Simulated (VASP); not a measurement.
# TiSi (Cmmm) in VASP: notebook

TiSi is run at these levels: PBEsol; tasks: single point.

Everything below comes from runs of VASP 6.6.1. Logs are shortened: lines on timing, memory, paths and dates and some standing lists are left out, and cuts for length are marked.

## Step 1: The cell of the first run

It takes space group Cmmm (No. 65, orthorhombic). The conventional cell has a = 3.655 Å, b = 4.205 Å, c = 3.743 Å, α = 90.00°, β = 90.00°, γ = 90.00°. Ti (site symmetry mmm) has 8 Si at 2.62 to 2.81 Å and 4 Ti at 2.79 Å within 3.5 Å. Within 3.5 Å of Si (site symmetry mmm) lie 8 Ti at 2.62 to 2.81 Å and 4 Si at 2.79 Å.

## Step 2: Single point, PBEsol (biaxial strain in the a-b plane: +1.5 %, then relaxed in part)

INCAR reads:

```
PREC = Accurate
ENCUT = 520
EDIFF = 1E-6
ISMEAR = 0
SIGMA = 0.1
LREAL = F
LASPH = T
NELM = 60
ALGO = Normal
ISIF = 2
LWAVE = F
LCHARG = T
GGA = PS
LELF = T
LVHAR = T
NBANDS = 24
```

KPOINTS reads:

```
regular mesh
0
Gamma
  14 12 14
```

POSCAR reads:

```
TiSi
1.0
    3.6548035780      0.0000000000      0.0000000000
    0.0000000000      4.2050416912      0.0000000000
    0.0000000000      0.0000000000      3.7428173376
Ti Si
2 2
Direct
    0.0000000000      0.5000000000      0.0000000000
    0.5000000000      0.0000000000      0.0000000000
    0.0000000000      0.0000000000      0.5000000000
    0.5000000000      0.5000000000      0.5000000000
```

Potentials or basis: VASP PAW PBE potentials, release 64 (Ti_sv, Si).

Started as:

```console
$ cat potpaw_PBE.64/Ti_sv/POTCAR potpaw_PBE.64/Si/POTCAR > POTCAR
$ mpirun -np 1 vasp_std > vasp.out
```

OUTCAR:

```text
PREC = Accurate
   ENCUT = 520
   EDIFF = 1E-6
   ISMEAR = 0
   LREAL = F
   LASPH = T
   NELM = 60
   ISIF = 2
   GGA = PS

 ion  position               nearest neighbor table
   1  0.000  0.500  0.000-   4 2.62   4 2.62   4 2.62   4 2.62   2 2.79   2 2.79   2 2.79   2 2.79
                             3 2.81   3 2.81   3 2.81   3 2.81
   2  0.500  0.000  0.000-   3 2.62   3 2.62   3 2.62   3 2.62   1 2.79   1 2.79   1 2.79   1 2.79
                             4 2.81   4 2.81   4 2.81   4 2.81
   3  0.000  0.000  0.500-   2 2.62   2 2.62   2 2.62   2 2.62   4 2.79   4 2.79   4 2.79   4 2.79
                             1 2.81   1 2.81   1 2.81   1 2.81
   4  0.500  0.500  0.500-   1 2.62   1 2.62   1 2.62   1 2.62   3 2.79   3 2.79   3 2.79   3 2.79
                             2 2.81   2 2.81   2 2.81   2 2.81

  LATTYP: Found a simple orthorhombic cell.
 ALAT       =     3.6548035780
 B/A-ratio  =     1.0240816661
 C/A-ratio  =     1.1505520342

  Lattice vectors:

 A1 = (  -3.6548035780,   0.0000000000,   0.0000000000)
 A2 = (   0.0000000000,   0.0000000000,   3.7428173376)
 A3 = (   0.0000000000,   4.2050416912,   0.0000000000)

Analysis of symmetry for initial positions (statically):
=====================================================================
 Subroutine PRICEL returns following result:

  LATTYP: Found a base centered orthorhombic cell.
 ALAT       =     3.6548035780
 B/A-ratio  =     1.1505520342
 C/A-ratio  =     1.0240816661

  Lattice vectors:

 A1 = (   1.8274017890,  -2.1025208456,   0.0000000000)
 A2 = (   1.8274017890,   2.1025208456,   0.0000000000)
 A3 = (   0.0000000000,   0.0000000000,   3.7428173376)

   2 primitive cells build up your supercell.

 Routine SETGRP: Setting up the symmetry group for a
 simple orthorhombic supercell.

 Subroutine GETGRP returns: Found  8 space group operations
 (whereof  8 operations were pure point group operations)
 out of a pool of  8 trial point group operations.

The static configuration has the point symmetry D_2h.

Analysis of symmetry for dynamics (positions and initial velocities):
=====================================================================
 Subroutine PRICEL returns following result:

  LATTYP: Found a base centered orthorhombic cell.
 ALAT       =     3.6548035780
 B/A-ratio  =     1.1505520342
 C/A-ratio  =     1.0240816661

  Lattice vectors:

 A1 = (   1.8274017890,  -2.1025208456,   0.0000000000)
 A2 = (   1.8274017890,   2.1025208456,   0.0000000000)
 A3 = (   0.0000000000,   0.0000000000,   3.7428173376)

   2 primitive cells build up your supercell.

 Routine SETGRP: Setting up the symmetry group for a
 simple orthorhombic supercell.

 Subroutine GETGRP returns: Found  8 space group operations
 (whereof  8 operations were pure point group operations)
 out of a pool of  8 trial point group operations.

The dynamic configuration has the point symmetry D_2h.

 Subroutine INISYM returns: Found  8 space group operations
 (whereof  8 operations are pure point group operations),
 and found     2 'primitive' translations

----------------------------------------------------------------------------------------

                                     Primitive cell

  volume of cell :      28.7609

  direct lattice vectors                    reciprocal lattice vectors
     1.827401789 -2.102520846  0.000000000     0.273612515 -0.237809771  0.000000000
     1.827401789  2.102520846  0.000000000     0.273612515  0.237809771  0.000000000
     0.000000000  0.000000000  3.742817338     0.000000000  0.000000000  0.267178414

  length of vectors
     2.785676077  2.785676077  3.742817338     0.362515235  0.362515235  0.267178414

  position of ions in fractional coordinates (direct lattice)
     0.500000000  0.500000000  0.000000000
     0.000000000  0.000000000  0.500000000

  ion indices of the primitive-cell ions
   primitive index   ion index
                 1           1
                 2           3

----------------------------------------------------------------------------------------

 KPOINTS: regular mesh

Automatic generation of k-mesh.
 Grid dimensions read from file:
 generate k-points for:   14   12   14

 Generating k-lattice:

  Cartesian coordinates                     Fractional coordinates (reciprocal lattice)
     0.019543751  0.000000000  0.000000000     0.071428571  0.000000000  0.000000000
     0.000000000  0.019817481  0.000000000     0.000000000  0.083333333  0.000000000
     0.000000000  0.000000000  0.019084172     0.000000000  0.000000000  0.071428571

  Length of vectors
     0.019543751  0.019817481  0.019084172

  Shift w.r.t. Gamma in fractional coordinates (k-lattice)
     0.000000000  0.000000000  0.000000000

 Subroutine IBZKPT returns following result:
 ===========================================

 Found    448 irreducible k-points:

 Following reciprocal coordinates:
            Coordinates               Weight
  0.000000  0.000000  0.000000      1.000000
  0.071429  0.000000  0.000000      2.000000
  0.142857  0.000000  0.000000      2.000000
  0.214286  0.000000  0.000000      2.000000
  0.285714  0.000000  0.000000      2.000000
  0.357143  0.000000  0.000000      2.000000
[... 16 lines left out ...]
  0.428571  0.166667  0.000000      4.000000
  0.500000  0.166667  0.000000      2.000000
 [... further k-points ...]
   k-points           NKPTS =    448   k-points in BZ     NKDIM =    448   number of bands    NBANDS=     24
   number of dos      NEDOS =    301   number of ions     NIONS =      4
   total plane-waves  NPLWV =  25088
   dimension x,y,z NGX =    28 NGY =   32 NGZ =   28
   dimension x,y,z NGXF=    56 NGYF=   64 NGZF=   56
   ions per type =               2   2
   NGX,Y,Z   is equivalent  to a cutoff of  12.74, 12.65, 12.44 a.u.
   NGXF,Y,Z  is equivalent  to a cutoff of  25.47, 25.30, 24.87 a.u.
 SYSTEM =  unknown system
   PREC   = accura    normal or accurate (medium, high low for compatibility)
   ISTART =      0    job   : 0-new  1-cont  2-samecut
   ICHARG =      2    charge: 1-file 2-atom 10-const
   ISPIN  =      1    spin polarized calculation?
   LNONCOLLINEAR =      F non collinear calculations
   LSORBIT =      F    spin-orbit coupling
   LASPH  =      T    aspherical Exc in radial PAW
   ENCUT  =  520.0 eV  38.22 Ry    6.18 a.u.   6.80  7.82  6.96*2*pi/ulx,y,z
   NELM   =     60;   NELMIN=  2; NELMDL= -5     # of ELM steps
   EDIFF  = 0.1E-05   stopping-criterion for ELM
   LREAL  =      F    real-space projection
   EDIFFG = 0.1E-04   stopping-criterion for IOM
   NSW    =      0    number of steps for IOM
   IBRION =     -1    ionic relax: 0-MD 1-quasi-New 2-CG
   NFREE  =      0    steps in history (QN), initial steepest desc. (CG)
   ISIF   =      2    stress and relaxation
   ISYM   =      2    0-nonsym 1-usesym 2-fastsym
   POTIM  = 0.5000    time-step for ionic-motion
   TEBEG  =    0.0;   TEEND  =   0.0 temperature during run
   PSTRESS=    0.0 pullay stress
   NELECT =      32.0000    total number of electrons
   NUPDOWN=      -1.0000    fix difference up-down
   EMIN   =  10.00;   EMAX   =-10.00  energy-range for DOS
   EFERMI =   0.00;   METHOD = LEGACY
   ISMEAR =     0;   SIGMA  =   0.10  broadening in eV -4-tet -1-fermi 0-gaus
   EFERMI_NEDOS =   21; number of points for ismear=-14 and -15
   IALGO  =     38    algorithm
   IMIX   =      4    mixing-type and parameters
     AMIX     =   0.40;   BMIX     =  1.00
     AMIX_MAG =   1.60;   BMIX_MAG =  1.00
  volume/ion in A,a.u.               =      14.38        97.04
  Fermi-wavevector in a.u.,A,eV,Ry     =   1.346420  2.544365 24.665272  1.812846
  Thomas-Fermi vector in A             =   2.474253
   LORBIT       =      0    0 simple, 1 ext, 2 COOP (PROOUT), +10 PAW based schemes
   GGA     = PS    functional components
   LHFCALC =     F    Hartree Fock is set to
   AEXX    =    0.0000 exact exchange contribution
   IVDW    =     0    specifies the selected vdW correction
   LEPSILON=     F    determine dielectric tensor
   LRPA    =     F    only Hartree local field effects (RPA)
 non-spin polarized calculation
 Gauss-broadening in eV      SIGMA  =   0.10
  energy-cutoff  :      520.00
  volume of cell :       57.52
 maximum number of plane-waves:      1574
 NGX is ok and might be reduce to    28

 number of electron      31.9999997 magnetization

 Free energy of the ion-electron system (eV)
  ---------------------------------------------------
  ext. energy  EPLUGINS =         0.00000000
  ---------------------------------------------------
  free energy    TOTEN  =       -30.64456148 eV

  energy without entropy =      -30.63300329  energy(sigma->0) =      -30.63878238

 E-fermi :  10.2424     XC(G=0): -11.9144

 val. band max:       10.2407696083   @ k =   0.1429   0.4167   0.2143
 cond. band min:      10.2448716625   @ k =   0.0714   0.0833   0.2857
 fundamental gap:      0.0041020542
 Fermi energy:        10.2424412224

 k-point     1 :       0.0000    0.0000    0.0000
  band No.  band energies     occupation
      1     -46.2006      2.00000
      2     -46.0612      2.00000
      3     -22.7543      2.00000
      4     -22.7120      2.00000
      5     -22.6884      2.00000
      6     -22.5749      2.00000
[... 16 lines left out ...]
     23      13.5330      0.00000
     24      14.4694      0.00000

 k-point     2 :       0.0714    0.0000    0.0000
  band No.  band energies     occupation
      1     -46.1988      2.00000
      2     -46.0628      2.00000
      3     -22.7473      2.00000
      4     -22.7101      2.00000
      5     -22.6859      2.00000
      6     -22.5764      2.00000
[... 16 lines left out ...]
     23      13.7377      0.00000
     24      14.3730      0.00000

 k-point     3 :       0.1429    0.0000    0.0000
  band No.  band energies     occupation
      1     -46.1933      2.00000
      2     -46.0677      2.00000
      3     -22.7268      2.00000
      4     -22.7045      2.00000
      5     -22.6782      2.00000
      6     -22.5809      2.00000
[... 16 lines left out ...]
     23      14.1217      0.00000
     24      14.2727      0.00000
[... 514 lines left out ...]
 k-point    23 :       0.4286    0.1667    0.0000
  band No.  band energies     occupation
      1     -46.1421      2.00000
      2     -46.1152      2.00000
      3     -22.7029      2.00000
      4     -22.6524      2.00000
      5     -22.6260      2.00000
      6     -22.6157      2.00000
[... 16 lines left out ...]
     23      14.2783      0.00000
     24      14.6288      0.00000

 k-point    24 :       0.5000    0.1667    0.0000
  band No.  band energies     occupation
      1     -46.1285      2.00000
      2     -46.1285      2.00000
      3     -22.6642      2.00000
      4     -22.6642      2.00000
      5     -22.6390      2.00000
      6     -22.6390      2.00000
[... 16 lines left out ...]
     23      14.3070      0.00000
     24      14.3070      0.00000

 [... further k-points ...]

------------------------ aborting loop because EDIFF is reached ----------------------------------------

  FORCE on cell =-STRESS in cart. coord.  units (eV):
  Direction    XX          YY          ZZ          XY          YZ          ZX
  --------------------------------------------------------------------------------------
  -------------------------------------------------------------------------------------
  Total       -1.0464826     -1.0619613      0.0216404      0.0000000      0.0000000      0.0000000
  in kB      -29.1480584    -29.5791916      0.6027576      0.0000000      0.0000000      0.0000000
  external PRESSURE =     -19.3748308 kB  Pullay stress =       0.0000000 kB

 VOLUME and BASIS-vectors are now :
 -----------------------------------------------------------------------------
  energy-cutoff  :      520.00
  volume of cell :       57.52
      direct lattice vectors                 reciprocal lattice vectors
     3.654803578  0.000000000  0.000000000     0.273612515  0.000000000  0.000000000
     0.000000000  4.205041691  0.000000000     0.000000000  0.237809771  0.000000000
     0.000000000  0.000000000  3.742817338     0.000000000  0.000000000  0.267178414

 POSITION                                       TOTAL-FORCE (eV/Angst)
 -----------------------------------------------------------------------------------
      0.00000      2.10252      0.00000         0.000000      0.000000      0.000000
      1.82740      0.00000      0.00000         0.000000     -0.000000     -0.000000
      0.00000      0.00000      1.87141        -0.000000     -0.000000      0.000000
      1.82740      2.10252      1.87141         0.000000     -0.000000      0.000000
 -----------------------------------------------------------------------------------
    total drift:                                0.000000      0.000000     -0.000000

  FREE ENERGIE OF THE ION-ELECTRON SYSTEM (eV)
  ---------------------------------------------------
  free  energy   TOTEN  =       -30.6445614756 eV

  energy  without entropy=      -30.6330032898  energy(sigma->0) =      -30.63878238
```

It took 3.2 min on 1 thread of Intel Xeon 6975P-C (Granite Rapids), shared host; peak memory 0.58 GiB.

What came out:

* Free energy: -30.6446 eV
* Pressure: -1.9 GPa
* Band gap on the k mesh: zero (bands 16 and 17 overlap by 1.68 eV)

Levels at points of the mesh, in eV from the Fermi level:
```csv
k point,band 13,band 14,band 15,band 16,band 17,band 18,band 19,band 20
"(0.00, 0.00, 0.00)",-1.69,-1.49,-1.34,-1.20,-0.84,-0.36,1.68,2.31
"(0.50, 0.00, 0.00)",-2.27,-2.27,-2.17,-2.17,0.62,0.62,1.80,1.80
"(0.00, 0.50, 0.00)",-1.73,-1.73,-0.92,-0.92,0.55,0.55,0.57,0.57
"(0.50, 0.50, 0.00)",-2.83,-2.83,-0.83,-0.83,1.55,1.55,2.35,2.35
"(0.00, 0.00, 0.50)",-3.56,-3.04,-0.87,0.55,0.71,1.57,2.23,2.57
"(0.50, 0.00, 0.50)",-2.57,-2.57,-0.31,-0.31,0.02,0.02,1.41,1.41
"(0.00, 0.50, 0.50)",-1.99,-1.99,0.77,0.77,0.81,0.81,1.43,1.43
"(0.50, 0.50, 0.50)",-2.66,-2.66,-1.74,-1.74,1.49,1.49,1.76,1.76
```

Caveat: the cell differs from its parent crystal (biaxial strain in the a-b plane: +1.5 %, then relaxed in part); the PAW data sets were made with another functional, which shifts forces and pressure a little.

## Step 3: Single point, PBEsol (biaxial strain in the a-b plane: +1.5 %)

INCAR reads:

```
ALGO     = Normal         # electronic algorithm
EDIFF    = 1E-6           # SCF threshold, eV
ENCUT    = 520            # plane-wave cutoff, eV
GGA      = PS             # functional
ISIF     = 2              # what is computed and relaxed
ISMEAR   = 0              # smearing method
LASPH    = True           # aspherical terms in the spheres
LCHARG   = True           # write CHGCAR
LELF     = True           # ELF
LREAL    = False          # projectors in reciprocal space
LVHAR    = True         
LWAVE    = False          # write WAVECAR
NBANDS   = 24             # bands
NELM     = 80             # most SCF steps
PREC     = Accurate       # precision mode
SIGMA    = 0.1            # smearing width, eV
```

KPOINTS reads:

```
k-points
0
Gamma
  14 12 14
```

POSCAR: that of step 2 with these lines changed.

```diff
@@ -4,3 +4,3 @@
     0.0000000000      4.2050416912      0.0000000000
-    0.0000000000      0.0000000000      3.7428173376
+    0.0000000000      0.0000000000      3.7551789517
 Ti Si
```

Potentials or basis: VASP PAW PBE potentials, release 64 (Ti_sv, Si).

Started as:

```console
$ cat potpaw_PBE.64/Ti_sv/POTCAR potpaw_PBE.64/Si/POTCAR > POTCAR
$ mpirun -np 1 vasp_std > vasp.out
```

Run time: 3 min. Hardware: 1 thread of Intel Xeon 6975P-C (Granite Rapids), shared host; peak memory 0.57 GiB.

It converged, with:

* Free energy: -30.6442 eV
* Pressure: -2.5 GPa
* Band gap on the k mesh: zero (bands 16 and 17 overlap by 1.68 eV)

Stress tensor (GPa, compression positive):
```
-3.29  0.00  0.00
 0.00 -3.29  0.00
 0.00  0.00 -0.78
```

Levels at points of the mesh, in eV from the Fermi level:
| k point | band 13 | band 14 | band 15 | band 16 | band 17 | band 18 | band 19 | band 20 |
| --- | --- | --- | --- | --- | --- | --- | --- | --- |
| (0.00, 0.00, 0.00) | -1.68 | -1.53 | -1.33 | -1.20 | -0.85 | -0.36 | 1.67 | 2.31 |
| (0.50, 0.00, 0.00) | -2.25 | -2.25 | -2.18 | -2.18 | 0.62 | 0.62 | 1.80 | 1.80 |
| (0.00, 0.50, 0.00) | -1.75 | -1.75 | -0.91 | -0.91 | 0.55 | 0.55 | 0.57 | 0.57 |
| (0.50, 0.50, 0.00) | -2.84 | -2.84 | -0.82 | -0.82 | 1.55 | 1.55 | 2.35 | 2.35 |
| (0.00, 0.00, 0.50) | -3.54 | -3.04 | -0.87 | 0.57 | 0.67 | 1.58 | 2.21 | 2.56 |
| (0.50, 0.00, 0.50) | -2.55 | -2.55 | -0.31 | -0.31 | 0.02 | 0.02 | 1.39 | 1.39 |
| (0.00, 0.50, 0.50) | -1.97 | -1.97 | 0.77 | 0.77 | 0.81 | 0.81 | 1.43 | 1.43 |
| (0.50, 0.50, 0.50) | -2.66 | -2.66 | -1.74 | -1.74 | 1.47 | 1.47 | 1.75 | 1.75 |

Caveat: the cell differs from its parent crystal (biaxial strain in the a-b plane: +1.5 %); the PAW data sets were made with another functional, which shifts forces and pressure a little.
